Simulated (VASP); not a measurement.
# Al2GaP3 in VASP: notebook, part 2 of 3

VASP 6.6.1. Earlier steps stand in the parts before.

## 3. Relaxation of cell and atoms, PBE

This run uses another cell than the first one, of 20.33 Å³/atom.

INCAR reads:

```
SYSTEM = Al2GaP3
PREC = Accurate ; ENCUT = 500
EDIFF = 1E-7 ; ISMEAR = 0
SIGMA = 0.2 ; LREAL = .FALSE.
LASPH = .TRUE. ; NELM = 120
ALGO = Normal ; ISIF = 3
LWAVE = .FALSE. ; LCHARG = .FALSE.
GGA = PE ; IBRION = 2
NSW = 36 ; EDIFFG = -0.08
GGA_COMPAT = .FALSE. ; NELMIN = 4
```

KPOINTS reads:

```
regular mesh
0
G
  5 5 2
  0 0 0
```

POSCAR reads:

```
Al2GaP3
1.0
    3.9897688100      0.0000000000      0.0000000000
   -1.9948844000      3.4552411400      0.0000000000
    0.0000000000      0.0000000000      8.8491327900
Al Ga P
2 1 3
Direct
    0.3333333300      0.6666666700      0.0000000000
    0.6666666700      0.3333333300      0.0000000000
    0.0000000000      0.0000000000      0.5000000000
    0.0000000000      0.0000000000      0.3083674300
    0.0000000000      0.0000000000      0.6916325700
    0.0000000000      0.0000000000      0.0000000000
```

Potentials or basis: VASP PAW PBE potentials, release 64 (Al, Ga_d, P).

Command:

```sh
$ cat potpaw_PBE.64/Al/POTCAR potpaw_PBE.64/Ga_d/POTCAR potpaw_PBE.64/P/POTCAR > POTCAR
$ mpirun -np 1 vasp_std > vasp.out
```

OUTCAR:

```text
SYSTEM = Al2GaP3
   PREC = Accurate
   ENCUT = 500
   EDIFF = 1E-7
   ISMEAR = 0
   LREAL = .FALSE.
   LASPH = .TRUE.
   NELM = 120
   ISIF = 3
   GGA = PE
   IBRION = 2
   NSW = 36
   EDIFFG = -0.08
   NELMIN = 4

 ion  position               nearest neighbor table
   1  0.333  0.667  0.000-   2 2.30   6 2.30   2 2.30   6 2.30   6 2.30   2 2.30
   2  0.667  0.333  0.000-   1 2.30   6 2.30   1 2.30   6 2.30   6 2.30   1 2.30
   3  0.000  0.000  0.500-   4 1.70   5 1.70
   4  0.000  0.000  0.308-   3 1.70   6 2.73
   5  0.000  0.000  0.692-   3 1.70   6 2.73
   6  0.000  0.000  0.000-   1 2.30   2 2.30   1 2.30   2 2.30   2 2.30   1 2.30   4 2.73   5 2.73

  LATTYP: Found a hexagonal cell.
 ALAT       =     3.9897688100
 C/A-ratio  =     2.2179562805

  Lattice vectors:

 A1 = (   3.9897688100,   0.0000000000,   0.0000000000)
 A2 = (  -1.9948844000,   3.4552411400,   0.0000000000)
[... 534 lines left out ...]
  energy  without entropy=      -18.3020725253  energy(sigma->0) =      -18.40627547

[... ionic steps 4 to 15 ...]

--------------------------------------- Ionic step       16  -------------------------------------------

 number of electron      33.9999989 magnetization

------------------------ aborting loop because EDIFF is reached ----------------------------------------
[... 75 lines left out ...]
--------------------------------------- Ionic step       18  -------------------------------------------

 number of electron      33.9999988 magnetization

 Free energy of the ion-electron system (eV)
  ---------------------------------------------------
  ext. energy  EPLUGINS =         0.00000000
  ---------------------------------------------------
  free energy    TOTEN  =       -22.04354602 eV

  energy without entropy =      -21.97232518  energy(sigma->0) =      -22.00793560

 E-fermi :   2.4427     XC(G=0):  -7.9414

 val. band max:        2.3954576727   @ k =   0.2000   0.0000   0.0000
 cond. band min:       2.5470721137   @ k =   0.2000   0.2000   0.0000
 fundamental gap:      0.1516144410
 Fermi energy:         2.4426728527

 k-point     1 :       0.0000    0.0000    0.0000
  band No.  band energies     occupation
      1     -12.3253      2.00000
      2     -12.3253      2.00000
      3     -12.2944      2.00000
      4     -12.2350      2.00000
      5     -12.2350      2.00000
      6     -10.8645      2.00000
[... 262 lines left out ...]
  FREE ENERGIE OF THE ION-ELECTRON SYSTEM (eV)
  ---------------------------------------------------
  free  energy   TOTEN  =       -22.0435460179 eV

  energy  without entropy=      -21.9723251762  energy(sigma->0) =      -22.00793560

 reached required accuracy - stopping structural energy minimisation
```

CONTCAR:

```text
Al2GaP3
   1.00000000000000
     4.5625415140949803    0.0000000008427548   -0.0000000000000000
    -2.2812707505998415    3.9512768498780808    0.0000000000000000
    -0.0000000000000000    0.0000000000000000    9.4693390720726764
  Al              Ga              P
     2     1     3
Direct
     0.3333333300000021    0.6666666699999979    0.0000000000000000
     0.6666666699999979    0.3333333300000021    0.0000000000000000
     0.0000000000000000    0.0000000000000000    0.5000000000000000
     0.0000000000000000    0.0000000000000000    0.2334257774207433
     0.0000000000000000    0.0000000000000000    0.7665742225792566
     0.0000000000000000    0.0000000000000000    0.0000000000000000

  0.00000000E+00  0.00000000E+00  0.00000000E+00
  0.00000000E+00  0.00000000E+00  0.00000000E+00
  0.00000000E+00  0.00000000E+00  0.00000000E+00
  0.00000000E+00  0.00000000E+00  0.00000000E+00
  0.00000000E+00  0.00000000E+00  0.00000000E+00
  0.00000000E+00  0.00000000E+00  0.00000000E+00
```

Run time: 6.4 min. Hardware: 1 thread of Intel Xeon 8481C, shared host; peak memory 0.25 GiB.

What came out:

```
Free energy                           : -22.0435 eV
Relaxed volume                        : 28.45 Å³/atom
Relaxed cell                          : a = 4.563 Å, b = 4.563 Å, c = 9.469 Å, α = 90.00°, β = 90.00°, γ = 120.00°
Space group after relaxing (to 0.1 Å) : P6/mmm (No. 191)
Energy gained by relaxing             : 1615.6 meV/atom
Ionic steps                           : 18
Pressure after relaxing               : 0.0 GPa
Largest force after relaxing          : 0.007 eV/Å
Band gap on the k mesh                : zero (bands 17 and 18 overlap by 0.71 eV)
```

Forces in eV/Å, atoms in the order of the input:
```
Al   0.000  0.000  0.000
Al   0.000  0.000  0.000
Ga   0.000  0.000  0.000
P    0.000  0.000  0.007
P    0.000  0.000 -0.007
P    0.000  0.000  0.000
```

The path:
```
step  energy change (eV)  largest force (eV/Å)  pressure (GPa)  volume (Å³)
   1              0.0000               19.8718           41.95       121.99
   2             -6.0418                1.6421           -3.75       235.50
   3             -6.1606                1.5555           -3.58       227.88
   4             -6.2775                1.4787           -3.41       220.87
   5             -7.5902                0.7860           -0.29       167.50
   6             -7.9941                0.9141            5.99       143.80
   7             -8.0162                0.7035            3.98       148.76
   8             -8.0190                0.7778            4.83       146.51
   9             -9.4015                1.0251            0.79       163.21
  10             -9.5094                0.9880            0.14       172.20
  11             -9.5214                1.0571            0.25       170.08
  12             -9.6168                0.7037           -0.42       173.01
  13             -9.6622                0.2726           -0.98       176.35
  14             -9.6637                0.1852           -1.06       177.05
  15             -9.6910                0.0153           -0.12       171.82
  16             -9.6918                0.0549            0.07       170.88
  17             -9.6925                0.0303           -0.07       170.58
  18             -9.6936                0.0066           -0.01       170.71
```

Final structure:
```yaml
crystal:
  lattice:
    - [4.56254, 0.00000, 0.00000]
    - [-2.28127, 3.95128, 0.00000]
    - [0.00000, 0.00000, 9.46934]
  atoms:
    - { symbol: Al, position: [0.33333, 0.66667, 0.00000] }
    - { symbol: Al, position: [0.66667, 0.33333, 0.00000] }
    - { symbol: Ga, position: [0.00000, 0.00000, 0.50000] }
    - { symbol: P, position: [0.00000, 0.00000, 0.23343] }
    - { symbol: P, position: [0.00000, 0.00000, 0.76657] }
    - { symbol: P, position: [0.00000, 0.00000, 0.00000] }
```

Caveat: the k points lie up to 0.33 Å⁻¹ apart in the final cell, too coarse for converged energies and pressures of a metal; the volume moved by over 15 % at a fixed basis, so the end points are rough; semilocal functionals underestimate gaps, and a narrow one can read as zero.

## 4. Single point, PBE

This run uses another cell than the first one, of 28.23 Å³/atom.

INCAR reads:

```
PREC = Accurate
ENCUT = 500
EDIFF = 1E-6
ISMEAR = 0
SIGMA = 0.2
LREAL = False
LASPH = True
NELM = 120
ALGO = Normal
ISIF = 2
LWAVE = False
LCHARG = True
GGA = PE
LELF = True
LVHAR = True
NBANDS = 26
GGA_COMPAT = False
```

KPOINTS reads:

```
regular mesh
0
Gamma
  5 5 2
```

POSCAR reads:

```
Al2GaP3
1.0
    4.5388120004     -0.0000000033      0.0000000000
   -2.2694059974      3.9307264970      0.0000000000
    0.0000000000      0.0000000000      9.4931105773
Al Ga P
2 1 3
Direct
    0.3333333333      0.6666666667      0.0000000000
    0.6666666667      0.3333333333      0.0000000000
    0.0000000000      0.0000000000      0.5000000000
    0.0000000000      0.0000000000      0.2333205892
    0.0000000000      0.0000000000      0.7666794108
    0.0000000000      0.0000000000      0.0000000000
```

Potentials or basis: VASP PAW PBE potentials, release 64 (Al, Ga_d, P).

Command:

```sh
$ cat potpaw_PBE.64/Al/POTCAR potpaw_PBE.64/Ga_d/POTCAR potpaw_PBE.64/P/POTCAR > POTCAR
$ mpirun -np 1 vasp_std > vasp.out
```

OUTCAR:

```text
PREC = Accurate
   ENCUT = 500
   EDIFF = 1E-6
   ISMEAR = 0
   LREAL = False
   LASPH = True
   NELM = 120
   ISIF = 2
   GGA = PE

 ion  position               nearest neighbor table
   1  0.333  0.667  0.000-   2 2.62   2 2.62   6 2.62   6 2.62   6 2.62   2 2.62
   2  0.667  0.333  0.000-   1 2.62   1 2.62   6 2.62   6 2.62   6 2.62   1 2.62
   3  0.000  0.000  0.500-   4 2.53   5 2.53
   4  0.000  0.000  0.233-   6 2.21   3 2.53
   5  0.000  0.000  0.767-   6 2.21   3 2.53
   6  0.000  0.000  0.000-   4 2.21   5 2.21   1 2.62   2 2.62   2 2.62   1 2.62   2 2.62   1 2.62

  LATTYP: Found a hexagonal cell.
 ALAT       =     4.5388120004
 C/A-ratio  =     2.0915408209

  Lattice vectors:

 A1 = (   4.5388120004,  -0.0000000033,   0.0000000000)
 A2 = (  -2.2694059974,   3.9307264970,   0.0000000000)
 A3 = (   0.0000000000,   0.0000000000,   9.4931105773)

Analysis of symmetry for initial positions (statically):
=====================================================================
 Subroutine PRICEL returns:
 Original cell was already a primitive cell.

 Routine SETGRP: Setting up the symmetry group for a
 hexagonal supercell.

 Subroutine GETGRP returns: Found 24 space group operations
 (whereof 24 operations were pure point group operations)
 out of a pool of 24 trial point group operations.

The static configuration has the point symmetry D_6h.

Analysis of symmetry for dynamics (positions and initial velocities):
=====================================================================
 Subroutine PRICEL returns:
 Original cell was already a primitive cell.

 Routine SETGRP: Setting up the symmetry group for a
 hexagonal supercell.

 Subroutine GETGRP returns: Found 24 space group operations
 (whereof 24 operations were pure point group operations)
 out of a pool of 24 trial point group operations.

The dynamic configuration has the point symmetry D_6h.

 Subroutine INISYM returns: Found 24 space group operations
 (whereof 24 operations are pure point group operations),
 and found     1 'primitive' translations

----------------------------------------------------------------------------------------

                                     Primitive cell

  volume of cell :     169.3650

  direct lattice vectors                    reciprocal lattice vectors
     4.538812000 -0.000000003  0.000000000     0.220321970  0.127202948  0.000000000
    -2.269405997  3.930726497  0.000000000     0.000000000  0.254405897  0.000000000
     0.000000000  0.000000000  9.493110577     0.000000000  0.000000000  0.105339550

  length of vectors
     4.538812000  4.538812000  9.493110577     0.254405897  0.254405897  0.105339550

  position of ions in fractional coordinates (direct lattice)
     0.333333333  0.666666667  0.000000000
     0.666666667  0.333333333  0.000000000
     0.000000000  0.000000000  0.500000000
     0.000000000  0.000000000  0.233320589
     0.000000000  0.000000000  0.766679411
     0.000000000  0.000000000  0.000000000
[... 32 lines left out ...]
 ===========================================

 Found     10 irreducible k-points:

 Following reciprocal coordinates:
            Coordinates               Weight
  0.000000  0.000000  0.000000      1.000000
  0.200000  0.000000  0.000000      6.000000
  0.400000  0.000000  0.000000      6.000000
  0.200000  0.200000  0.000000      6.000000
  0.400000  0.200000  0.000000      6.000000
  0.000000  0.000000  0.500000      1.000000
  0.200000  0.000000  0.500000      6.000000
  0.400000  0.000000  0.500000      6.000000
  0.200000  0.200000  0.500000      6.000000
  0.400000  0.200000  0.500000      6.000000
   k-points           NKPTS =     10   k-points in BZ     NKDIM =     10   number of bands    NBANDS=     26
   number of dos      NEDOS =    301   number of ions     NIONS =      6
   total plane-waves  NPLWV =  90720
   dimension x,y,z NGX =    36 NGY =   36 NGZ =   70
   dimension x,y,z NGXF=    72 NGYF=   72 NGZF=  140
   ions per type =               2   1   3
   NGX,Y,Z   is equivalent  to a cutoff of  13.19, 13.19, 12.26 a.u.
   NGXF,Y,Z  is equivalent  to a cutoff of  26.37, 26.37, 24.52 a.u.
 SYSTEM =  unknown system
   PREC   = accura    normal or accurate (medium, high low for compatibility)
   ISTART =      0    job   : 0-new  1-cont  2-samecut
   ICHARG =      2    charge: 1-file 2-atom 10-const
   ISPIN  =      1    spin polarized calculation?
   LNONCOLLINEAR =      F non collinear calculations
   LSORBIT =      F    spin-orbit coupling
   LASPH  =      T    aspherical Exc in radial PAW
   ENCUT  =  500.0 eV  36.75 Ry    6.06 a.u.   8.28  8.28 17.31*2*pi/ulx,y,z
   NELM   =    120;   NELMIN=  2; NELMDL= -5     # of ELM steps
   EDIFF  = 0.1E-05   stopping-criterion for ELM
   LREAL  =      F    real-space projection
   EDIFFG = 0.1E-04   stopping-criterion for IOM
   NSW    =      0    number of steps for IOM
   IBRION =     -1    ionic relax: 0-MD 1-quasi-New 2-CG
   NFREE  =      0    steps in history (QN), initial steepest desc. (CG)
   ISIF   =      2    stress and relaxation
   ISYM   =      2    0-nonsym 1-usesym 2-fastsym
   POTIM  = 0.5000    time-step for ionic-motion
   TEBEG  =    0.0;   TEEND  =   0.0 temperature during run
   PSTRESS=    0.0 pullay stress
   NELECT =      34.0000    total number of electrons
   NUPDOWN=      -1.0000    fix difference up-down
   EMIN   =  10.00;   EMAX   =-10.00  energy-range for DOS
   EFERMI =   0.00;   METHOD = LEGACY
   ISMEAR =     0;   SIGMA  =   0.20  broadening in eV -4-tet -1-fermi 0-gaus
   EFERMI_NEDOS =   21; number of points for ismear=-14 and -15
   IALGO  =     38    algorithm
   IMIX   =      4    mixing-type and parameters
     AMIX     =   0.40;   BMIX     =  1.00
     AMIX_MAG =   1.60;   BMIX_MAG =  1.00
  volume/ion in A,a.u.               =      28.23       190.49
  Fermi-wavevector in a.u.,A,eV,Ry     =   0.958576  1.811446 12.501961  0.918868
  Thomas-Fermi vector in A             =   2.087696
   LORBIT       =      0    0 simple, 1 ext, 2 COOP (PROOUT), +10 PAW based schemes
   GGA     = PE    functional components
   LHFCALC =     F    Hartree Fock is set to
   AEXX    =    0.0000 exact exchange contribution
   IVDW    =     0    specifies the selected vdW correction
   LEPSILON=     F    determine dielectric tensor
   LRPA    =     F    only Hartree local field effects (RPA)
 non-spin polarized calculation
 Gauss-broadening in eV      SIGMA  =   0.20
  energy-cutoff  :      500.00
  volume of cell :      169.36
 maximum number of plane-waves:      4312
 NGX is ok and might be reduce to    36

 number of electron      34.0000007 magnetization

 Free energy of the ion-electron system (eV)
  ---------------------------------------------------
  ext. energy  EPLUGINS =         0.00000000
  ---------------------------------------------------
  free energy    TOTEN  =       -22.05268783 eV

  energy without entropy =      -21.98280051  energy(sigma->0) =      -22.01774417

 E-fermi :   2.4952     XC(G=0):  -7.9742

 val. band max:        2.4461912055   @ k =   0.2000   0.0000   0.0000
 cond. band min:       2.5966038920   @ k =   0.2000   0.2000   0.0000
 fundamental gap:      0.1504126865
 Fermi energy:         2.4951844131

 k-point     1 :       0.0000    0.0000    0.0000
  band No.  band energies     occupation
      1     -12.2979      2.00000
      2     -12.2979      2.00000
      3     -12.2629      2.00000
      4     -12.2064      2.00000
      5     -12.2064      2.00000
      6     -10.8450      2.00000
[... 279 lines left out ...]
     25       8.9690      0.00000
     26       8.9754      0.00000

------------------------ aborting loop because EDIFF is reached ----------------------------------------

  FORCE on cell =-STRESS in cart. coord.  units (eV):
  Direction    XX          YY          ZZ          XY          YZ          ZX
  --------------------------------------------------------------------------------------
  -------------------------------------------------------------------------------------
  Total        0.5471414      0.5471414     -0.5275793     -0.0000000      0.0000000      0.0000000
  in kB        5.1759082      5.1759082     -4.9908533     -0.0000000      0.0000000      0.0000000
  external PRESSURE =       1.7869877 kB  Pullay stress =       0.0000000 kB

 VOLUME and BASIS-vectors are now :
 -----------------------------------------------------------------------------
  energy-cutoff  :      500.00
  volume of cell :      169.36
      direct lattice vectors                 reciprocal lattice vectors
     4.538812000 -0.000000003  0.000000000     0.220321970  0.127202948  0.000000000
    -2.269405997  3.930726497  0.000000000     0.000000000  0.254405897  0.000000000
     0.000000000  0.000000000  9.493110577     0.000000000  0.000000000  0.105339550

 POSITION                                       TOTAL-FORCE (eV/Angst)
 -----------------------------------------------------------------------------------
      0.00000      2.62048      0.00000        -0.000000     -0.000000      0.000000
      2.26941      1.31024      0.00000         0.000000     -0.000000      0.000000
      0.00000      0.00000      4.74656         0.000000     -0.000000      0.000000
      0.00000      0.00000      2.21494        -0.000000      0.000000     -0.026214
      0.00000      0.00000      7.27817        -0.000000      0.000000      0.026214
      0.00000      0.00000      0.00000         0.000000     -0.000000      0.000000
 -----------------------------------------------------------------------------------
    total drift:                                0.000000     -0.000000      0.000000

  FREE ENERGIE OF THE ION-ELECTRON SYSTEM (eV)
  ---------------------------------------------------
  free  energy   TOTEN  =       -22.0526878340 eV

  energy  without entropy=      -21.9828005071  energy(sigma->0) =      -22.01774417
```

OSZICAR:

```text
N       E                     dE             d eps       ncg     rms          rms(c)
DAV:   1     0.169318221073E+03    0.16932E+03   -0.13413E+04   522   0.120E+03
DAV:   2    -0.118059876803E+01   -0.17050E+03   -0.15961E+03   596   0.267E+02
DAV:   3    -0.220244036314E+02   -0.20844E+02   -0.20072E+02   686   0.850E+01
DAV:   4    -0.229383068454E+02   -0.91390E+00   -0.90317E+00   612   0.182E+01
DAV:   5    -0.229777570923E+02   -0.39450E-01   -0.39410E-01   742   0.353E+00    0.843E+00
DAV:   6    -0.221646316144E+02    0.81313E+00   -0.14670E+00   636   0.867E+00    0.497E+00
DAV:   7    -0.220668221375E+02    0.97809E-01   -0.50514E-01   624   0.283E+00    0.158E+00
DAV:   8    -0.220520750363E+02    0.14747E-01   -0.62518E-02   614   0.136E+00    0.521E-01
DAV:   9    -0.220518064506E+02    0.26859E-03   -0.99208E-03   604   0.486E-01    0.208E-01
DAV:  10    -0.220522733979E+02   -0.46695E-03   -0.21051E-03   600   0.264E-01    0.886E-02
DAV:  11    -0.220525383347E+02   -0.26494E-03   -0.29773E-04   600   0.889E-02    0.407E-02
DAV:  12    -0.220526827094E+02   -0.14437E-03   -0.22172E-04   562   0.692E-02    0.187E-02
DAV:  13    -0.220526836511E+02   -0.94162E-06   -0.19739E-05   658   0.243E-02    0.918E-03
DAV:  14    -0.220526878224E+02   -0.41713E-05   -0.95637E-06   554   0.118E-02    0.493E-03
DAV:  15    -0.220526878340E+02   -0.11609E-07   -0.38864E-07   398   0.348E-03
   1 F= -.22052688E+02 E0= -.22017744E+02  d E =-.698873E-01
```

stdout:

```text
POSCAR found type information on POSCAR AlGaP
 POSCAR found :  3 types and       6 ions
 scaLAPACK will be used
 LDA part: xc-table for (Slater+PW92), standard interpolation
 POSCAR, INCAR and KPOINTS ok, starting setup
 FFT: planning ... GRIDC
 FFT: planning ... GRID_SOFT
 FFT: planning ... GRID
 WAVECAR not read
 entering main loop
```

It took 51 s on 1 thread of Intel Xeon 8481C, shared host; peak memory 0.29 GiB.

What came out:

```yaml
Free_energy: -22.0527 eV
Pressure: 0.2 GPa
Largest_force: 0.026 eV/Å
Band_gap_on_the_k_mesh: zero (bands 17 and 18 overlap by 0.72 eV)
```

Forces in eV/Å, atoms in the order of the input:
```
Al   0.000  0.000  0.000
Al   0.000  0.000  0.000
Ga   0.000  0.000  0.000
P    0.000  0.000 -0.026
P    0.000  0.000  0.026
P    0.000  0.000  0.000
```

Stress tensor (GPa, compression positive):
```
 0.52  0.00  0.00
 0.00  0.52  0.00
 0.00  0.00 -0.50
```

Levels at points of the mesh, in eV from the Fermi level:
```
           k point  band 15  band 16  band 17  band 18  band 19  band 20
(0.00, 0.00, 0.00)    -0.81    -0.36    -0.36     0.62     0.62     0.87
(0.00, 0.00, 0.50)    -0.81    -0.55    -0.52    -0.52     0.87     0.98
```

Caveat: semilocal functionals underestimate gaps, and a narrow one can read as zero.

(Continued in part 3 of 3.)

The gap in the log of VASP goes by the Fermi energy; the results here count the filled bands.